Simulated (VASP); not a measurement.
Input of a VASP 6.6.1 run:

INCAR

```
  ALGO = Normal
  EDIFF = 1E-6
  ENCUT = 1340
  GGA = PS
  GGA_COMPAT = F
  ISIF = 2
  ISMEAR = 0
  LASPH = T
  LCHARG = F
  LREAL = F
  LWAVE = F
  NBANDS = 28
  NELM = 120
  PREC = Accurate
  SIGMA = 0.02
```

Contents of KPOINTS:

```
k-points
0
Gamma
  6 6 6
```

The input POSCAR:

```
BaZrO3
1.0
    4.1636966859      0.0000000000      0.0000000000
    0.0000000000      4.1636966859      0.0000000000
    0.0000000000      0.0000000000      4.1636966859
Ba Zr O
1 1 3
Direct
    0.0000000000      0.0000000000      0.0000000000
    0.5000000000      0.5000000000      0.5000000000
    0.5000000000      0.0000000000      0.5000000000
    0.5000000000      0.5000000000      0.0000000000
    0.0000000000      0.5000000000      0.5000000000
```

Potentials or basis: VASP PAW PBE potentials, release 64 (Ba_sv, Zr_sv, O_h).

Command:

```sh
$ cat potpaw_PBE.64/Ba_sv/POTCAR potpaw_PBE.64/Zr_sv/POTCAR potpaw_PBE.64/O_h/POTCAR > POTCAR
$ mpirun -np 1 vasp_std > vasp.out
```

Estimate the pressure.

3.1 GPa.

What does it give for the band gap on the k mesh?

3.15 eV (least direct gap 3.35 eV).

Caveat: the cell stands under pressure; the PAW data sets were made with another functional, which shifts forces and pressure a little; spin-orbit coupling is left out, which moves the levels of the heavy elements. A k mesh can miss the band edges.

Time and hardware: the PBEsol single point behind this (5 atoms in its input) needed 3.2 min (wall time) on one MPI rank of AMD EPYC 7R43 (Zen 3). The host was shared with other jobs, which can slow a run.
